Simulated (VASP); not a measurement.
# KNaHCl (P3m1) in VASP: further runs

KNaHCl is run at these levels: PBE; tasks: single point.

Everything below comes from runs of VASP 6.6.1. Logs are shortened: lines on timing, memory, paths and dates and some standing lists are left out, and cuts for length are marked.

**1. The cell of the first run**

The structure is trigonal, space group P3m1 (No. 156). Conventional cell: a = 4.358 Å, b = 4.358 Å, c = 6.693 Å, α = 90.00°, β = 90.00°, γ = 120.00°. K (site symmetry 3m) has 3 H at 2.66 Å and 1 Cl at 3.02 Å within 3.5 Å. Within 3.5 Å of Na (site symmetry 3m) lie 3 Cl at 2.69 Å and 3 H at 3.12 Å. H (site symmetry 3m) has 3 K at 2.66 Å and 3 Na at 3.12 Å within 3.5 Å. Within 3.5 Å of Cl (site symmetry 3m) lie 3 Na at 2.69 Å and 1 K at 3.02 Å.

The cell was built from a structure type or drawn by symmetry, and may not be a known phase.

**2. Single point, PBE**

The input, INCAR:

```
SYSTEM = KNaHCl
PREC = Accurate
ENCUT = 500
EDIFF = 1E-6
ISMEAR = 0
SIGMA = 0.15
LREAL = .FALSE.
LASPH = .TRUE.
NELM = 120
ALGO = Normal
ISIF = 2
LWAVE = .FALSE.
LCHARG = .FALSE.
GGA = PE
NBANDS = 20
GGA_COMPAT = .FALSE.
```

The input, KPOINTS:

```
regular mesh
0
G
  4 4 3
  0 0 0
```

The input, POSCAR:

```
KNaHCl
1.0
    4.3579522380     -0.0000000028      0.0000000000
   -2.1789761166      3.7740973480      0.0000000000
    0.0000000000      0.0000000000      6.6926989095
K Na H Cl
1 1 1 1
Direct
    0.6666666667      0.3333333333      0.4974867504
    0.0000000000      0.0000000000      0.0909813795
    0.3333333333      0.6666666667      0.3670237361
    0.6666666667      0.3333333333      0.9488081340
```

Potentials or basis: VASP PAW PBE potentials, release 64 (K_sv, Na_pv, H, Cl).

The run is started by

```
cat potpaw_PBE.64/K_sv/POTCAR potpaw_PBE.64/Na_pv/POTCAR potpaw_PBE.64/H/POTCAR potpaw_PBE.64/Cl/POTCAR > POTCAR
mpirun -np 1 vasp_std > vasp.out
```

OUTCAR:

```text
SYSTEM = KNaHCl
   PREC = Accurate
   ENCUT = 500
   EDIFF = 1E-6
   ISMEAR = 0
   LREAL = .FALSE.
   LASPH = .TRUE.
   NELM = 120
   ISIF = 2
   GGA = PE

 ion  position               nearest neighbor table
   1  0.667  0.333  0.497-   4 3.02
   2  0.000  0.000  0.091-   4 2.69   4 2.69   4 2.69
   3  0.333  0.667  0.367-
   4  0.667  0.333  0.949-   2 2.69   2 2.69   2 2.69   1 3.02

  LATTYP: Found a hexagonal cell.
 ALAT       =     4.3579522380
 C/A-ratio  =     1.5357439788

  Lattice vectors:

 A1 = (   4.3579522380,  -0.0000000028,   0.0000000000)
 A2 = (  -2.1789761166,   3.7740973480,   0.0000000000)
 A3 = (   0.0000000000,   0.0000000000,   6.6926989095)

Analysis of symmetry for initial positions (statically):
=====================================================================
 Subroutine PRICEL returns:
 Original cell was already a primitive cell.

 Routine SETGRP: Setting up the symmetry group for a
 hexagonal supercell.

 Subroutine GETGRP returns: Found  6 space group operations
 (whereof  6 operations were pure point group operations)
 out of a pool of 24 trial point group operations.

The static configuration has the point symmetry C_3v.

Analysis of symmetry for dynamics (positions and initial velocities):
=====================================================================
 Subroutine PRICEL returns:
 Original cell was already a primitive cell.

 Routine SETGRP: Setting up the symmetry group for a
 hexagonal supercell.

 Subroutine GETGRP returns: Found  6 space group operations
 (whereof  6 operations were pure point group operations)
 out of a pool of 24 trial point group operations.

The dynamic configuration has the point symmetry C_3v.

 Subroutine INISYM returns: Found  6 space group operations
 (whereof  6 operations are pure point group operations),
 and found     1 'primitive' translations

----------------------------------------------------------------------------------------

                                     Primitive cell

  volume of cell :     110.0771

  direct lattice vectors                    reciprocal lattice vectors
     4.357952238 -0.000000003  0.000000000     0.229465571  0.132482009  0.000000000
    -2.178976117  3.774097348  0.000000000     0.000000000  0.264964019  0.000000000
     0.000000000  0.000000000  6.692698909     0.000000000  0.000000000  0.149416553

  length of vectors
     4.357952238  4.357952238  6.692698909     0.264964019  0.264964019  0.149416553

  position of ions in fractional coordinates (direct lattice)
     0.666666667  0.333333333  0.497486750
     0.000000000  0.000000000  0.090981380
     0.333333333  0.666666667  0.367023736
     0.666666667  0.333333333  0.948808134

  ion indices of the primitive-cell ions
   primitive index   ion index
                 1           1
                 2           2
                 3           3
                 4           4

----------------------------------------------------------------------------------------

 KPOINTS: regular mesh

Automatic generation of k-mesh.
 Grid dimensions read from file:
 generate k-points for:    4    4    3

 Generating k-lattice:

  Cartesian coordinates                     Fractional coordinates (reciprocal lattice)
     0.057366393  0.033120502  0.000000000     0.250000000  0.000000000  0.000000000
     0.000000000  0.066241005  0.000000000     0.000000000  0.250000000  0.000000000
     0.000000000  0.000000000  0.049805518     0.000000000  0.000000000  0.333333333

  Length of vectors
     0.066241005  0.066241005  0.049805518

  Shift w.r.t. Gamma in fractional coordinates (k-lattice)
     0.000000000  0.000000000  0.000000000

 Subroutine IBZKPT returns following result:
 ===========================================

 Found      9 irreducible k-points:

 Following reciprocal coordinates:
            Coordinates               Weight
  0.000000  0.000000  0.000000      1.000000
  0.250000 -0.000000  0.000000      6.000000
  0.500000 -0.000000  0.000000      3.000000
  0.250000  0.250000  0.000000      6.000000
  0.000000  0.000000  0.333333      2.000000
  0.250000 -0.000000  0.333333      6.000000
 -0.000000  0.250000  0.333333      6.000000
  0.500000 -0.000000  0.333333      6.000000
  0.250000  0.250000  0.333333     12.000000
   k-points           NKPTS =      9   k-points in BZ     NKDIM =      9   number of bands    NBANDS=     20
   number of dos      NEDOS =    301   number of ions     NIONS =      4
   total plane-waves  NPLWV =  51200
   dimension x,y,z NGX =    32 NGY =   32 NGZ =   50
   dimension x,y,z NGXF=    64 NGYF=   64 NGZF=  100
   ions per type =               1   1   1   1
   NGX,Y,Z   is equivalent  to a cutoff of  12.21, 12.21, 12.42 a.u.
   NGXF,Y,Z  is equivalent  to a cutoff of  24.41, 24.41, 24.84 a.u.
 SYSTEM =  KNaHCl
   PREC   = accura    normal or accurate (medium, high low for compatibility)
   ISTART =      0    job   : 0-new  1-cont  2-samecut
[... 52 lines left out ...]
  free energy    TOTEN  =       -11.19655970 eV

  energy without entropy =      -11.19655970  energy(sigma->0) =      -11.19655970

 E-fermi :  -0.3865     XC(G=0):  -6.8052

 val. band max:       -1.1204866227   @ k =   0.5000  -0.0000   0.3333
 cond. band min:       2.4770229047   @ k =   0.0000   0.0000   0.3333
 fundamental gap:      3.5975095274
 Fermi energy:        -0.3865393964

 k-point     1 :       0.0000    0.0000    0.0000
  band No.  band energies     occupation
      1     -30.1556      2.00000
      2     -23.9391      2.00000
      3     -23.8734      2.00000
      4     -23.8734      2.00000
      5     -15.0258      2.00000
      6     -13.6663      2.00000
[... 12 lines left out ...]
     19       7.1218      0.00000
     20       7.3546      0.00000

 k-point     2 :       0.2500   -0.0000    0.0000
  band No.  band energies     occupation
      1     -30.1516      2.00000
      2     -23.9382      2.00000
      3     -23.8786      2.00000
      4     -23.8743      2.00000
      5     -14.9794      2.00000
      6     -13.6752      2.00000
[... 12 lines left out ...]
     19       7.3351      0.00000
     20       7.6071      0.00000

 k-point     3 :       0.5000   -0.0000    0.0000
  band No.  band energies     occupation
      1     -30.1477      2.00000
      2     -23.9374      2.00000
      3     -23.8839      2.00000
      4     -23.8752      2.00000
      5     -14.9322      2.00000
      6     -13.7361      2.00000
[... 12 lines left out ...]
     19       7.5656      0.00000
     20       8.4627      0.00000

 k-point     4 :       0.2500    0.2500    0.0000
  band No.  band energies     occupation
      1     -30.1477      2.00000
      2     -23.9374      2.00000
      3     -23.8825      2.00000
      4     -23.8766      2.00000
      5     -14.9324      2.00000
      6     -13.7123      2.00000
[... 12 lines left out ...]
     19       7.6092      0.00000
     20       8.6172      0.00000

 k-point     5 :       0.0000    0.0000    0.3333
  band No.  band energies     occupation
      1     -30.1556      2.00000
      2     -23.9390      2.00000
      3     -23.8734      2.00000
      4     -23.8734      2.00000
      5     -15.0597      2.00000
      6     -13.6134      2.00000
[... 12 lines left out ...]
     19       7.5026      0.00000
     20       7.7767      0.00000

 k-point     6 :       0.2500   -0.0000    0.3333
  band No.  band energies     occupation
      1     -30.1516      2.00000
      2     -23.9382      2.00000
      3     -23.8787      2.00000
      4     -23.8743      2.00000
      5     -15.0123      2.00000
      6     -13.6736      2.00000
[... 12 lines left out ...]
     19       7.2493      0.00000
     20       8.1252      0.00000

 k-point     7 :      -0.0000    0.2500    0.3333
  band No.  band energies     occupation
      1     -30.1516      2.00000
      2     -23.9382      2.00000
      3     -23.8787      2.00000
      4     -23.8743      2.00000
      5     -15.0123      2.00000
      6     -13.6736      2.00000
[... 12 lines left out ...]
     19       7.1978      0.00000
     20       7.8463      0.00000

 k-point     8 :       0.5000   -0.0000    0.3333
  band No.  band energies     occupation
      1     -30.1477      2.00000
      2     -23.9374      2.00000
      3     -23.8839      2.00000
      4     -23.8752      2.00000
      5     -14.9643      2.00000
      6     -13.7359      2.00000
[... 12 lines left out ...]
     19       8.0085      0.00000
     20       8.2862      0.00000

 k-point     9 :       0.2500    0.2500    0.3333
  band No.  band energies     occupation
      1     -30.1477      2.00000
      2     -23.9374      2.00000
      3     -23.8825      2.00000
      4     -23.8766      2.00000
      5     -14.9644      2.00000
      6     -13.7120      2.00000
[... 12 lines left out ...]
     19       7.7383      0.00000
     20       8.3620      0.00000

------------------------ aborting loop because EDIFF is reached ----------------------------------------

  FORCE on cell =-STRESS in cart. coord.  units (eV):
  Direction    XX          YY          ZZ          XY          YZ          ZX
  --------------------------------------------------------------------------------------
  -------------------------------------------------------------------------------------
  Total       -0.1008662     -0.1008662      0.5290724      0.0000000     -0.0000000     -0.0000000
  in kB       -1.4681134     -1.4681134      7.7006753      0.0000000     -0.0000000     -0.0000000
  external PRESSURE =       1.5881495 kB  Pullay stress =       0.0000000 kB

 VOLUME and BASIS-vectors are now :
 -----------------------------------------------------------------------------
  energy-cutoff  :      500.00
  volume of cell :      110.08
      direct lattice vectors                 reciprocal lattice vectors
     4.357952238 -0.000000003  0.000000000     0.229465571  0.132482009  0.000000000
    -2.178976117  3.774097348  0.000000000     0.000000000  0.264964019  0.000000000
     0.000000000  0.000000000  6.692698909     0.000000000  0.000000000  0.149416553

 POSITION                                       TOTAL-FORCE (eV/Angst)
 -----------------------------------------------------------------------------------
      2.17898      1.25803      3.32953         0.000000     -0.000000      0.045841
      0.00000      0.00000      0.60891        -0.000000      0.000000     -0.027299
      0.00000      2.51606      2.45638         0.000000     -0.000000     -0.039709
      2.17898      1.25803      6.35009        -0.000000     -0.000000      0.021168
 -----------------------------------------------------------------------------------
    total drift:                               -0.000000      0.000000      0.001270

  FREE ENERGIE OF THE ION-ELECTRON SYSTEM (eV)
  ---------------------------------------------------
  free  energy   TOTEN  =       -11.1965596976 eV

  energy  without entropy=      -11.1965596976  energy(sigma->0) =      -11.19655970
```

It took 26 s on 1 thread of Intel Xeon 8259CL, shared host; peak memory 0.22 GiB.

What came out:

```
Free energy            : -11.1966 eV
Pressure               : 0.2 GPa
Largest force          : 0.046 eV/Å
Band gap on the k mesh : 3.60 eV (least direct gap 3.78 eV)
```

Forces in eV/Å, atoms in the order of the input:
```
K    0.000  0.000  0.046
Na   0.000  0.000 -0.027
H    0.000  0.000 -0.040
Cl   0.000  0.000  0.021
```

Stress tensor (GPa, compression positive):
```
-0.15  0.00  0.00
 0.00 -0.15  0.00
 0.00  0.00  0.77
```

Caveat: an odd mesh through Γ misses points on the zone boundary, where band edges can lie.

**3. Single point, PBE**

This run uses another cell than the first one, of 27.77 Å³/atom.

INCAR: that of step 2 with these lines changed.

```diff
@@ -12,4 +12,6 @@
 LWAVE = .FALSE.
-LCHARG = .FALSE.
+LCHARG = .TRUE.
 GGA = PE
+LELF = .TRUE.
+LVHAR = .TRUE.
 NBANDS = 20
```

The input, KPOINTS:

```
Automatic mesh
0
G
  4 4 3
  0 0 0
```

The input, POSCAR:

```
KNaHCl
1.0
    4.1988973151      0.0000000000      0.0000000000
   -2.0994486575      3.6363517427      0.0000000000
    0.0000000000      0.0000000000      7.2748802528
K Na H Cl
1 1 1 1
Direct
    0.6666666667      0.3333333333      0.3420224938
    0.0000000000      0.0000000000      0.9310643644
    0.3333333333      0.6666666667      0.0670818560
    0.0000000000      0.0000000000      0.5753313057
```

Potentials or basis: VASP PAW PBE potentials, release 64 (K_sv, Na_pv, H, Cl).

The run is started by

```
cat potpaw_PBE.64/K_sv/POTCAR potpaw_PBE.64/Na_pv/POTCAR potpaw_PBE.64/H/POTCAR potpaw_PBE.64/Cl/POTCAR > POTCAR
mpirun -np 1 vasp_std > vasp.out
```

Wall time 39 s (1 thread of Intel Xeon 8259CL, shared host); peak memory 0.24 GiB.

Results (log left out):

```
Free energy            : -11.2016 eV
Pressure               : -0.1 GPa
Largest force          : 0.011 eV/Å
Band gap on the k mesh : 4.02 eV
```

Forces in eV/Å, atoms in the order of the input:
```
K    0.000  0.000  0.000
Na   0.000  0.000  0.011
H    0.000  0.000  0.000
Cl   0.000  0.000 -0.011
```

Stress tensor (GPa, compression positive):
```
-0.10  0.00  0.00
 0.00 -0.10  0.00
 0.00  0.00  0.05
```

Levels at points of the mesh, in eV from the valence-band top:
| k point | band 8 | band 9 | band 10 | band 11 | band 12 | band 13 | band 14 | band 15 | band 16 | band 17 |
| --- | --- | --- | --- | --- | --- | --- | --- | --- | --- | --- |
| (0.00, 0.00, 0.00) | -11.64 | -1.68 | -1.07 | -0.65 | -0.65 | 5.39 | 5.56 | 7.73 | 8.20 | 8.20 |
| (0.50, 0.00, 0.00) | -11.68 | -1.52 | -1.39 | -0.81 | 0.00 | 4.02 | 5.87 | 7.03 | 7.92 | 8.13 |

Caveat: the k points lie up to 0.43 Å⁻¹ apart; an odd mesh through Γ misses points on the zone boundary, where band edges can lie.

**4. Single point, PBE**

This run uses another cell than the first one, of 27.94 Å³/atom.

The input, INCAR:

```
PREC     = Accurate       # precision mode
ENCUT    = 500            # plane-wave cutoff, eV
EDIFF    = 1E-6           # SCF threshold, eV
ISMEAR   = 0              # smearing method
SIGMA    = 0.15           # smearing width, eV
LREAL    = False          # projectors in reciprocal space
LASPH    = True           # aspherical terms in the spheres
NELM     = 120            # most SCF steps
ALGO     = Normal         # electronic algorithm
ISIF     = 2              # what is computed and relaxed
LWAVE    = False          # write WAVECAR
LCHARG   = False          # write CHGCAR
GGA      = PE             # functional
NBANDS   = 20             # bands
GGA_COMPAT= False
```

The input, KPOINTS:

```
Automatic mesh
0
Gamma
  4 4 3
```

The input, POSCAR:

```
KNaHCl
1.0
    4.1968341313      0.0000000000      0.0000000000
   -2.0984170656      3.6345649731      0.0000000000
    0.0000000000      0.0000000000      7.3274930060
K Na H Cl
1 1 1 1
Direct
    0.0000000000      0.0000000000      1.1067745588
    0.6666666667      0.3333333333      0.5241255002
    0.3333333333      0.6666666667      0.3893237393
    0.6666666667      0.3333333333      0.8766762316
```

The run is started by

```
cat potpaw_PBE.64/K_sv/POTCAR potpaw_PBE.64/Na_pv/POTCAR potpaw_PBE.64/H/POTCAR potpaw_PBE.64/Cl/POTCAR > POTCAR
mpirun -np 1 vasp_std > vasp.out
```

Wall time 38 s (1 thread of Intel Xeon 8259CL, shared host); peak memory 0.23 GiB.

It converged, with:

- Free energy: -11.2000 eV
- Pressure: 0.0 GPa
- Largest force: 0.066 eV/Å
- Band gap on the k mesh: 4.00 eV

Forces on the atoms (eV/Å):
```
K    0.000  0.000  0.066
Na   0.000  0.000 -0.060
H    0.000  0.000 -0.023
Cl   0.000  0.000  0.017
```

Stress tensor (GPa, compression positive):
```
-0.07  0.00  0.00
 0.00 -0.07  0.00
 0.00  0.00  0.02
```

Levels at points of the mesh, in eV from the valence-band top:
```tsv
k point	band 9	band 10	band 11	band 12	band 13	band 14	band 15	band 16
(0.00, 0.00, 0.00)	-1.76	-1.08	-0.73	-0.73	5.33	5.46	7.70	8.12
(0.50, 0.00, 0.00)	-1.60	-1.46	-0.89	0.00	4.00	5.83	6.93	7.83
```

Caveat: the k points lie up to 0.43 Å⁻¹ apart; an odd mesh through Γ misses points on the zone boundary, where band edges can lie.

**5. Single point, PBE**

This run uses another cell than the first one, of 30.94 Å³/atom.

The input, INCAR:

```
PREC = Accurate ; ENCUT = 500
EDIFF = 1E-6 ; ISMEAR = 0
SIGMA = 0.15 ; LREAL = F
LASPH = T ; NELM = 120
ALGO = Normal ; ISIF = 2
LWAVE = F ; LCHARG = T
GGA = PE ; LELF = T
LVHAR = T ; NBANDS = 20
GGA_COMPAT = F
```

The input, KPOINTS:

```
regular mesh
0
Gamma
  4 4 3
```

The input, POSCAR:

```
KNaHCl
1.0
    4.3675440972      0.0000000000      0.0000000000
   -2.1837720486      3.7824041404      0.0000000000
    0.0000000000      0.0000000000      7.4919666509
K Na H Cl
1 1 1 1
Direct
    0.6666666667      0.3333333333      0.6605336391
    0.3333333333      0.6666666667      0.1121734790
    0.6666666667      0.3333333333      1.0137913711
    0.3333333333      0.6666666667      0.4635015408
```

The run is started by

```
cat potpaw_PBE.64/K_sv/POTCAR potpaw_PBE.64/Na_pv/POTCAR potpaw_PBE.64/H/POTCAR potpaw_PBE.64/Cl/POTCAR > POTCAR
mpirun -np 1 vasp_std > vasp.out
```

Wall time 42 s (1 thread of Intel Xeon 8259CL, shared host); peak memory 0.24 GiB.

Results (log left out):

| Quantity | Value |
| --- | --- |
| Free energy | -11.1278 eV |
| Pressure | 0.2 GPa |
| Largest force | 0.034 eV/Å |
| Band gap on the k mesh | 3.66 eV (least direct gap 3.67 eV) |

Forces on the atoms (eV/Å):
```
K    0.000  0.000  0.012
Na   0.000  0.000 -0.034
H    0.000  0.000  0.001
Cl   0.000  0.000  0.022
```

Stress tensor (GPa, compression positive):
```
0.09 0.00 0.00
0.00 0.09 0.00
0.00 0.00 0.39
```

Levels at points of the mesh, in eV from the valence-band top:
```tsv
k point	band 9	band 10	band 11	band 12	band 13	band 14	band 15	band 16
(0.00, 0.00, 0.00)	-2.24	-1.45	-1.45	-0.96	4.25	5.33	7.10	7.66
(0.50, 0.00, 0.00)	-2.08	-1.95	-1.52	0.00	3.67	5.46	6.52	7.31
```

Caveat: an odd mesh through Γ misses points on the zone boundary, where band edges can lie.

**6. Summary**

| cell | gap on the mesh (eV) | pressure (GPa) | largest force (eV/Å) |
| --- | --- | --- | --- |
| a = 4.358, b = 4.358, c = 6.693 Å, angles 90.0, 90.0, 120.0°, 4 atoms, atomic positions A | 3.60 | 0.2 | 0.05 |
| a = 4.199, b = 4.199, c = 7.275 Å, angles 90.0, 90.0, 120.0°, 4 atoms, atomic positions B | 4.02 | -0.1 | 0.01 |
| a = 4.197, b = 4.197, c = 7.327 Å, angles 90.0, 90.0, 120.0°, 4 atoms, atomic positions B | 4.00 | 0.0 | 0.07 |
| a = 4.368, b = 4.368, c = 7.492 Å, angles 90.0, 90.0, 120.0°, 4 atoms, atomic positions C | 3.66 | 0.2 | 0.03 |

Alike in all rows: task single point; level PBE; potentials or basis VASP PAW PBE potentials, release 64 (K_sv, Na_pv, H, Cl); no spin polarisation; k mesh 4 × 4 × 3; cutoff (eV) 500; smearing gaussian 0.15 eV.

Caveats: some runs use coarse meshes; an odd mesh through Γ misses points on the zone boundary, where band edges can lie.

Total energies depend on the potentials used, so only differences within one code and one set of settings carry meaning.
